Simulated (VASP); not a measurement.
Au:

```
CELL_PARAMETERS angstrom
0.00000 2.07906 2.07906
2.07906 0.00000 2.07906
2.07906 2.07906 0.00000
ATOMIC_POSITIONS crystal
Au 0.00000 0.00000 0.00000
```

```yaml
Program: VASP 6.6.1
Task: relaxation of cell and atoms
Functional: PBEsol
Potentials_or_basis: VASP PAW PBE potentials, release 64 (Au)
Cutoff: 500 eV
k_mesh: 18 × 18 × 18
Occupations: gaussian, width 0.1 eV
Spin: no spin polarisation
```

At the start: pressure -8.4 GPa; volume 17.97 Å³/atom.

Q: How do energy, volume and symmetry change on relaxing?

A: Over 4 steps the energy falls by 27.2 meV/atom and the volume is 17.00 Å³/atom (-5.4 %); space group Fm-3m (No. 225, to 0.1 Å) before and after.

The path:
```csv
step,energy change (eV),largest force (eV/Å),pressure (GPa),volume (Å³)
1,0.0000,0.0000,-8.36,17.97
2,0.0442,0.0000,18.55,15.64
3,-0.0272,0.0000,-0.21,17.02
4,-0.0272,0.0000,-0.01,17.00
```

Final structure:
```cif
data_structure
_symmetry_space_group_name_H-M 'P 1'
_symmetry_Int_Tables_number 1
_cell_length_a 2.8860
_cell_length_b 2.8860
_cell_length_c 2.8860
_cell_angle_alpha 60.000
_cell_angle_beta 60.000
_cell_angle_gamma 60.000
_cell_volume 17.00
loop_
_atom_site_label
_atom_site_type_symbol
_atom_site_fract_x
_atom_site_fract_y
_atom_site_fract_z
_atom_site_occupancy
Au1 Au 0.00000 0.00000 0.00000 1
```

Caveat: the PAW data sets were made with another functional, which shifts forces and pressure a little.

The PBEsol cell relaxation behind this took 25 s (wall time) on one MPI rank of Intel Xeon 8481C. Launch command: `mpirun -np 1 vasp_std > vasp.out`. The host was shared, so the time is rough.
